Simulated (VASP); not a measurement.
# NbPdSe4 (P-3m1) in VASP: further runs, part 2 of 2

VASP 6.6.1. Earlier steps stand in the parts before.

### Step 3. Single point, PBE

This run uses another cell than the first one, of 25.77 Å³/atom.

INCAR

```
SYSTEM = NbPdSe4
PREC = Accurate
ENCUT = 520
EDIFF = 1E-7
ISMEAR = 0
SIGMA = 0.1
LREAL = .False.
LASPH = .True.
NELM = 60
ALGO = Normal
ISIF = 2
LWAVE = .False.
LCHARG = .False.
GGA = PE
NBANDS = 32
```

KPOINTS

```
Automatic mesh
0
Gamma
  6 6 2
  0 0 0
```

POSCAR

```
NbPdSe4
1.0
    3.6129642600      0.0000000000      0.0000000000
   -1.8064821300      3.1289188400      0.0000000000
    0.0000000000      0.0000000000     13.6770456200
Nb Pd Se
1 1 4
Direct
    0.0000000000      0.0000000000      0.5000000000
    0.0000000000      0.0000000000      0.0000000000
    0.3333333300      0.6666666700      0.8780300000
    0.3333333300      0.6666666700      0.3713200100
    0.6666666700      0.3333333300      0.6286799900
    0.6666666700      0.3333333300      0.1219700000
```

Potentials or basis: VASP PAW PBE potentials, release 64 (Nb_sv, Pd, Se).

Command:

```bash
> cat potpaw_PBE.64/Nb_sv/POTCAR potpaw_PBE.64/Pd/POTCAR potpaw_PBE.64/Se/POTCAR > POTCAR
> mpirun -np 1 vasp_std > vasp.out
```

Wall time 54 s (1 thread of Intel Xeon 6975P-C (Granite Rapids), shared host); peak memory 0.3 GiB.

It converged, with:

```
Free energy            : -31.7334 eV
Pressure               : -8.5 GPa
Largest force          : 1.750 eV/Å
Band gap on the k mesh : zero (an odd number of electrons rules out a gap without spin polarisation)
```

Forces in eV/Å, atoms in the order of the input:
```
Nb   0.000  0.000  0.000
Pd   0.000  0.000  0.000
Se   0.000  0.000  1.750
Se   0.000  0.000  1.465
Se   0.000  0.000 -1.465
Se   0.000  0.000 -1.750
```

Stress tensor (GPa, compression positive):
```
 -6.93   0.00   0.00
  0.00  -6.93   0.00
  0.00   0.00 -11.68
```

Levels at points of the mesh, in eV from the Fermi level:
| k point | band 20 | band 21 | band 22 | band 23 | band 24 | band 25 | band 26 | band 27 |
| --- | --- | --- | --- | --- | --- | --- | --- | --- |
| (0.00, 0.00, 0.00) | -0.04 | -0.04 | 0.04 | 0.04 | 0.05 | 0.10 | 0.10 | 1.36 |
| (0.50, 0.00, 0.00) | -1.82 | -1.81 | -1.28 | -1.10 | -0.94 | 0.69 | 0.92 | 1.39 |
| (0.00, 0.00, 0.50) | -0.03 | -0.03 | 0.04 | 0.04 | 0.09 | 0.09 | 0.17 | 1.37 |
| (0.50, 0.00, 0.50) | -2.17 | -1.77 | -1.20 | -1.18 | -0.91 | 0.74 | 0.93 | 1.39 |

Caveat: the cell stands under tension; this functional lacks dispersion, which binds layers or chains, so the pressure and a relaxed spacing across them are unreliable; an odd number of electrons without spin polarisation forces a metal; a magnetic or distorted state may lie lower.

### Step 4. Relaxation of cell and atoms, PBE

This run uses another cell than the first one, of 25.77 Å³/atom.

INCAR

```
SYSTEM = NbPdSe4
PREC = Accurate
ENCUT = 600
EDIFF = 1E-6
ISMEAR = 0
SIGMA = 0.1
LREAL = .False.
LASPH = .True.
NELM = 80
ALGO = Normal
ISIF = 3
LWAVE = .False.
LCHARG = .False.
GGA = PE
IBRION = 2
NSW = 90
EDIFFG = -0.04
```

KPOINTS

```
regular mesh
0
Gamma
  6 6 2
  0 0 0
```

POSCAR is that of step 3.

Command:

```bash
> cat potpaw_PBE.64/Nb_sv/POTCAR potpaw_PBE.64/Pd/POTCAR potpaw_PBE.64/Se/POTCAR > POTCAR
> mpirun -np 1 vasp_std > vasp.out
```

Run time: 6.7 min. Hardware: 1 thread of Intel Xeon 6975P-C (Granite Rapids), shared host; peak memory 0.37 GiB.

It converged, with:

* Free energy: -32.5745 eV
* Relaxed volume: 23.74 Å³/atom
* Relaxed cell: a = 3.625 Å, b = 3.625 Å, c = 12.516 Å, α = 90.00°, β = 90.00°, γ = 120.00°
* Space group after relaxing (to 0.1 Å): P-3m1 (No. 164)
* Energy gained by relaxing: 140.3 meV/atom
* Ionic steps: 9
* Pressure after relaxing: 0.0 GPa
* Largest force after relaxing: 0.031 eV/Å
* Band gap on the k mesh: zero (an odd number of electrons rules out a gap without spin polarisation)

Forces in eV/Å, atoms in the order of the input:
```
Nb   0.000  0.000  0.000
Pd   0.000  0.000  0.000
Se   0.000  0.000  0.031
Se   0.000  0.000  0.016
Se   0.000  0.000 -0.016
Se   0.000  0.000 -0.031
```

Stress tensor (GPa, compression positive):
```
-0.01  0.00  0.00
 0.00 -0.01  0.00
 0.00  0.00  0.09
```

Step by step:
```tsv
step	energy change (eV)	largest force (eV/Å)	pressure (GPa)	volume (Å³)
1	0.0000	1.7506	-8.51	154.61
2	-0.0533	2.2849	14.65	125.89
3	-0.6533	0.7404	0.62	138.68
4	-0.6538	0.7089	0.89	138.34
5	-0.7498	0.5485	0.77	139.49
6	-0.8391	0.1369	0.49	141.76
7	-0.8370	0.1553	-0.89	143.67
8	-0.8409	0.0681	-0.08	142.52
9	-0.8415	0.0315	0.02	142.47
```

Final structure:
```xyz
6
Lattice="3.6254 0.0000 0.0000 -1.8127 3.1397 0.0000 0.0000 0.0000 12.5162" Properties=species:S:1:pos:R:3 pbc="T T T"
Nb    0.0000    0.0000    6.2581
Pd   -1.8127    3.1397    0.0000
Se    0.0000    2.0931   11.1376
Se    0.0000    2.0931    4.6558
Se    1.8127    1.0466    7.8604
Se    1.8127    1.0466    1.3786
```

Levels at points of the mesh, in eV from the Fermi level:
```tsv
k point	band 20	band 21	band 22	band 23	band 24	band 25	band 26	band 27	band 28
(0.00, 0.00, 0.00)	-0.40	-0.40	-0.28	-0.28	-0.17	-0.17	0.43	1.72	1.72
(0.50, 0.00, 0.00)	-2.58	-2.12	-1.76	-1.52	-0.83	1.01	1.21	1.39	1.79
(0.00, 0.00, 0.50)	-0.37	-0.37	-0.31	-0.31	-0.17	-0.17	0.58	1.73	1.73
(0.50, 0.00, 0.50)	-2.24	-2.20	-2.10	-1.54	-0.77	1.08	1.21	1.40	1.77
```

Caveat: this functional lacks dispersion, which binds layers or chains, so the pressure and a relaxed spacing across them are unreliable; an odd number of electrons without spin polarisation forces a metal; a magnetic or distorted state may lie lower.

### Step 5. Single point, PBE

INCAR

```
SYSTEM = NbPdSe4
PREC = Accurate
ENCUT = 520
EDIFF = 1E-6
ISMEAR = 0
SIGMA = 0.1
LREAL = .FALSE.
LASPH = .TRUE.
NELM = 100
ALGO = Normal
ISIF = 2
LWAVE = .FALSE.
LCHARG = .FALSE.
GGA = PE
NBANDS = 32
```

KPOINTS

```
regular mesh
0
G
  12 12 4
  0 0 0
```

POSCAR

```
NbPdSe4
1.0
    3.6073508435      0.0000000000      0.0000000000
   -1.8036754218      3.1240574708      0.0000000000
    0.0000000000      0.0000000000     13.2347616077
Nb Pd Se
1 1 4
Direct
    0.0000000000      0.0000000000      0.5000000000
    0.0000000000      0.0000000000      0.0000000000
    0.3333333333      0.6666666667      0.8951822866
    0.3333333333      0.6666666667      0.3778641094
    0.6666666667      0.3333333333      0.6221358906
    0.6666666667      0.3333333333      0.1048177134
```

Potentials or basis: VASP PAW PBE potentials, release 64 (Nb_sv, Pd, Se).

Command:

```bash
> cat potpaw_PBE.64/Nb_sv/POTCAR potpaw_PBE.64/Pd/POTCAR potpaw_PBE.64/Se/POTCAR > POTCAR
> mpirun -np 1 vasp_std > vasp.out
```

OUTCAR:

```text
SYSTEM = NbPdSe4
   PREC = Accurate
   ENCUT = 520
   EDIFF = 1E-6
   ISMEAR = 0
   LREAL = .FALSE.
   LASPH = .TRUE.
   NELM = 100
   ISIF = 2
   GGA = PE

 ion  position               nearest neighbor table
   1  0.000  0.000  0.500-   4 2.64   5 2.64   4 2.64   5 2.64   5 2.64   4 2.64
   2  0.000  0.000  0.000-   3 2.50   6 2.50   3 2.50   6 2.50   6 2.50   3 2.50
   3  0.333  0.667  0.895-   2 2.50   2 2.50   2 2.50
   4  0.333  0.667  0.378-   1 2.64   1 2.64   1 2.64
   5  0.667  0.333  0.622-   1 2.64   1 2.64   1 2.64
   6  0.667  0.333  0.105-   2 2.50   2 2.50   2 2.50

[... 1047 lines left out ...]
  -------------------------------------------------------------------------------------
  Total        0.0206728      0.0206728      0.0324940     -0.0000000     -0.0000000      0.0000000
  in kB        0.2220677      0.2220677      0.3490517     -0.0000000     -0.0000000      0.0000000
  external PRESSURE =       0.2643957 kB  Pullay stress =       0.0000000 kB

 VOLUME and BASIS-vectors are now :
 -----------------------------------------------------------------------------
  energy-cutoff  :      520.00
  volume of cell :      149.15
      direct lattice vectors                 reciprocal lattice vectors
     3.607350843  0.000000000  0.000000000     0.277211739  0.160048272  0.000000000
    -1.803675422  3.124057471  0.000000000     0.000000000  0.320096544  0.000000000
     0.000000000  0.000000000 13.234761608     0.000000000  0.000000000  0.075558596

 POSITION                                       TOTAL-FORCE (eV/Angst)
 -----------------------------------------------------------------------------------
      0.00000      0.00000      6.61738        -0.000000      0.000000      0.000000
      0.00000      0.00000      0.00000        -0.000000      0.000000      0.000000
     -0.00000      2.08270     11.84752         0.000000     -0.000000     -0.004203
     -0.00000      2.08270      5.00094        -0.000000      0.000000     -0.004027
      1.80368      1.04135      8.23382         0.000000      0.000000      0.004027
      1.80368      1.04135      1.38724        -0.000000      0.000000      0.004203
 -----------------------------------------------------------------------------------
    total drift:                                0.000000      0.000000      0.000000

  FREE ENERGIE OF THE ION-ELECTRON SYSTEM (eV)
  ---------------------------------------------------
  free  energy   TOTEN  =       -32.6011114514 eV

  energy  without entropy=      -32.5917725926  energy(sigma->0) =      -32.59644202
```

It took 3.4 min on 1 thread of Intel Xeon 6975P-C (Granite Rapids), shared host; peak memory 0.49 GiB.

What came out:

```
Free energy            : -32.6011 eV
Pressure               : 0.0 GPa
Largest force          : 0.004 eV/Å
Band gap on the k mesh : zero (an odd number of electrons rules out a gap without spin polarisation)
```

Forces in eV/Å, atoms in the order of the input:
```
Nb   0.000  0.000  0.000
Pd   0.000  0.000  0.000
Se   0.000  0.000 -0.004
Se   0.000  0.000 -0.004
Se   0.000  0.000  0.004
Se   0.000  0.000  0.004
```

Levels at points of the mesh, in eV from the Fermi level:
```
           k point  band 22  band 23  band 24  band 25  band 26  band 27
(0.00, 0.00, 0.00)    -0.19    -0.19    -0.11    -0.11     0.38     1.84
(0.50, 0.00, 0.00)    -1.89    -1.42    -0.82     1.13     1.30     1.49
(0.00, 0.00, 0.50)    -0.20    -0.20    -0.11    -0.11     0.49     1.84
(0.50, 0.00, 0.50)    -2.00    -1.43    -0.79     1.17     1.30     1.49
```

Caveat: this functional lacks dispersion, which binds layers or chains, so the pressure and a relaxed spacing across them are unreliable; an odd number of electrons without spin polarisation forces a metal; a magnetic or distorted state may lie lower.

### Step 6. Summary

| task | cell | k mesh | cutoff (eV) | gap on the mesh (eV) | pressure (GPa) | largest force (eV/Å) |
| --- | --- | --- | --- | --- | --- | --- |
| single point | a = 3.623, b = 3.623, c = 13.125 Å, angles 90.0, 90.0, 120.0°, 6 atoms, atomic positions A | 6 × 6 × 2 | 520 | none | 0.0 | 0.01 |
| single point | a = 3.613, b = 3.613, c = 13.677 Å, angles 90.0, 90.0, 120.0°, 6 atoms, atomic positions B | 6 × 6 × 2 | 520 | none | -8.5 | 1.75 |
| relaxation of cell and atoms | relaxed from a = 3.613, b = 3.613, c = 13.677 Å, angles 90.0, 90.0, 120.0°, 6 atoms, atomic positions B | 6 × 6 × 2 | 600 | none | 0.0 | 0.03 |
| single point | a = 3.607, b = 3.607, c = 13.235 Å, angles 90.0, 90.0, 120.0°, 6 atoms, atomic positions C | 12 × 12 × 4 | 520 | none | 0.0 | - |

Alike in all rows: level PBE; potentials or basis VASP PAW PBE potentials, release 64 (Nb_sv, Pd, Se); no spin polarisation; smearing gaussian 0.1 eV.

Caveats: this functional lacks dispersion, which binds layers or chains, so the pressure and a relaxed spacing across them are unreliable; an odd number of electrons without spin polarisation forces a metal; a magnetic or distorted state may lie lower; the cell stands under tension (at least some runs).

Total energies depend on the potentials used, so only differences within one code and one set of settings carry meaning.
